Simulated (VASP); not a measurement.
Here is a VASP 6.6.1 calculation.

File INCAR:

```
ALGO     = Normal         # electronic algorithm
EDIFF    = 1E-6           # SCF threshold, eV
ENCUT    = 520            # plane-wave cutoff, eV
GGA      = PE             # functional
ISIF     = 2              # what is computed and relaxed
ISMEAR   = 0              # smearing method
LASPH    = True           # aspherical terms in the spheres
LCHARG   = False          # write CHGCAR
LREAL    = False          # projectors in reciprocal space
LWAVE    = False          # write WAVECAR
NBANDS   = 22             # bands
NELM     = 80             # most SCF steps
PREC     = Accurate       # precision mode
SIGMA    = 0.1            # smearing width, eV
```

Contents of KPOINTS:

```
k-points
0
Gamma
  6 6 6
```

Contents of POSCAR:

```
VH
1.0
    3.1624303304      0.0000000000      0.0000000000
    0.0000000000      3.1624303304      0.0000000000
    0.0000000000      0.0000000000      3.1533495246
V H
2 2
Direct
    0.0000000000      0.5000000000      0.2662294340
    0.5000000000      0.0000000000      0.7337705660
    0.0000000000      0.0000000000      0.0000000000
    0.5000000000      0.5000000000      0.0000000000
```

Potentials or basis: VASP PAW PBE potentials, release 64 (V_sv, H).

The run is started by

```sh
$ cat potpaw_PBE.64/V_sv/POTCAR potpaw_PBE.64/H/POTCAR > POTCAR
$ mpirun -np 1 vasp_std > vasp.out
```

(1) Predict the largest force.

(2) Estimate the pressure.

(3) Estimate the band gap on the k mesh.

## Answers

(1) 0.010 eV/Å.

(2) 0.2 GPa.

(3) zero (band 14 reaches 9.63 eV, above the bottom of band 15 at 9.32 eV).

Cost: the PBE single point behind this (4 atoms in its input) took 10 s on one MPI rank of AMD EPYC 9R45 (Zen 5). The host was shared with other jobs, which can slow a run.
